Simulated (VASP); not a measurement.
Input of a VASP 6.6.1 run:

Contents of INCAR:

```
SYSTEM = TePd2Se5
PREC = Accurate
ENCUT = 500
EDIFF = 1E-6
ISMEAR = 0
SIGMA = 0.15
LREAL = .False.
LASPH = .True.
NELM = 120
ALGO = Normal
ISIF = 2
LWAVE = .False.
LCHARG = .False.
GGA = PE
NBANDS = 38
GGA_COMPAT = .False.
```

File KPOINTS:

```
regular mesh
0
Gamma
  3 3 1
  0 0 0
```

File POSCAR:

```
TePd2Se5
1.0
    4.7495254541      0.0000000000      0.0000000000
   -2.3747627271      4.1132096992      0.0000000000
    0.0000000000      0.0000000000     10.3372907206
Te Pd Se
1 2 5
Direct
    0.0000000000      0.0000000000      0.5000000000
    0.0000000000      0.0000000000      0.2334554016
    0.0000000000      0.0000000000      0.7665445984
    0.3333333333      0.6666666667      0.6980385101
    0.3333333333      0.6666666667      0.3019614899
    0.6666666667      0.3333333333      0.3019614899
    0.6666666667      0.3333333333      0.6980385101
    0.0000000000      0.0000000000      0.0000000000
```

Potentials or basis: VASP PAW PBE potentials, release 64 (Te, Pd, Se).

Command:

```bash
$ cat potpaw_PBE.64/Te/POTCAR potpaw_PBE.64/Pd/POTCAR potpaw_PBE.64/Se/POTCAR > POTCAR
$ mpirun -np 1 vasp_std > vasp.out
```

Estimate the pressure.

0.1 GPa.

What does it give for the band gap on the k mesh?

Zero (bands 28 and 29 overlap by 0.01 eV).

What does it give for the largest force?

0.059 eV/Å.

Stress tensor (GPa, compression positive):
```
 0.20  0.00  0.00
 0.00  0.20  0.00
 0.00  0.00 -0.16
```

Caveat: the k points lie up to 0.61 Å⁻¹ apart; spin-orbit coupling is left out, which moves the levels of the heavy elements.

Cost: the PBE single point behind this (8 atoms in its input) needed 41 s on one MPI rank of Intel Xeon (Emerald Rapids). The host was shared, so the time is rough.
